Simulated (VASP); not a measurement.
A run of VASP 6.6.1 is set up as follows.

INCAR

```
SYSTEM = WS2
PREC = Accurate
ENCUT = 520
EDIFF = 1E-6
ISMEAR = 0
SIGMA = 0.05
LREAL = .FALSE.
LASPH = .TRUE.
NELM = 60
ALGO = Normal
ISIF = 2
LWAVE = .FALSE.
LCHARG = .TRUE.
GGA = PS
IVDW = 12
LELF = .TRUE.
LVHAR = .TRUE.
NBANDS = 20
```

KPOINTS

```
regular mesh
0
G
  12 12 12
  0 0 0
```

Contents of POSCAR:

```
WS2
1.0
    1.5815724761      0.9131212948      5.6845642714
   -1.5815724761      0.9131212948      5.6845642714
    0.0000000000     -1.8262425896      5.6845642714
W S
1 2
Direct
    0.9993606434      0.9993606434      0.9993606434
    0.7554860797      0.7554860797      0.7554860797
    0.5764532769      0.5764532769      0.5764532769
```

Potentials or basis: VASP PAW PBE potentials, release 64 (W_sv, S).

Command:

```bash
$ cat potpaw_PBE.64/W_sv/POTCAR potpaw_PBE.64/S/POTCAR > POTCAR
$ mpirun -np 1 vasp_std > vasp.out
```

Question: What does it give for the pressure?

Answer: 0.8 GPa.

Question: What does it give for the dispersion energy per atom?

Answer: -0.418 eV.

Question: Estimate the band gap on the k mesh.

Answer: 0.58 eV (least direct gap 1.75 eV).

Question: What does it give for the largest force?

Answer: 0.519 eV/Å.

Forces on the atoms (eV/Å):
```
W    0.000  0.000  0.003
S    0.000  0.000  0.516
S    0.000  0.000 -0.519
```

Caveat: the stress differs along the axes, from -2 to 6 GPa; the PAW data sets were made with another functional, which shifts forces and pressure a little; spin-orbit coupling is left out, which moves the levels of the heavy elements. A k mesh can miss the band edges.

The PBEsol+D3(BJ) single point behind this (3 atoms in its input) took 5.6 min of wall time on one MPI rank of AMD EPYC 9R45 (Zen 5). The host was shared with other jobs.
